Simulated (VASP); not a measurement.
A run of VASP 6.6.1 is set up as follows.

Contents of INCAR:

```
SYSTEM = K
ALGO = Fast ; EDIFF = 1E-6
ENCUT = 520 ; GGA = CA
ISIF = 2 ; ISMEAR = 0
LASPH = .True. ; LCHARG = .False.
LREAL = .False. ; LWAVE = .False.
NBANDS = 10 ; NELM = 60
PREC = Accurate ; SIGMA = 0.1
```

KPOINTS

```
k-points
0
Gamma
  12 12 12
  0 0 0
```

File POSCAR:

```
K
1.0
   -2.5497259258      2.5497259258      2.5497259258
    2.5497259258     -2.5497259258      2.5497259258
    2.5497259258      2.5497259258     -2.5497259258
K
1
Direct
    0.0000000000      0.0000000000      0.0000000000
```

Potentials or basis: VASP PAW LDA potentials, release 64 (K_sv).

Launch:

```bash
$ cat potpaw_LDA.64/K_sv/POTCAR > POTCAR
$ mpirun -np 1 vasp_std > vasp.out
```

Problem. Estimate the pressure.

Solution. -0.2 GPa.

Problem. What does it give for the band gap on the k mesh?

Solution. Zero (an odd number of electrons rules out a gap without spin polarisation).

Run time: the LDA single point behind this needed 34 s of wall time on one MPI rank of Intel Xeon 8481C. The host was shared with other jobs, which can slow a run.
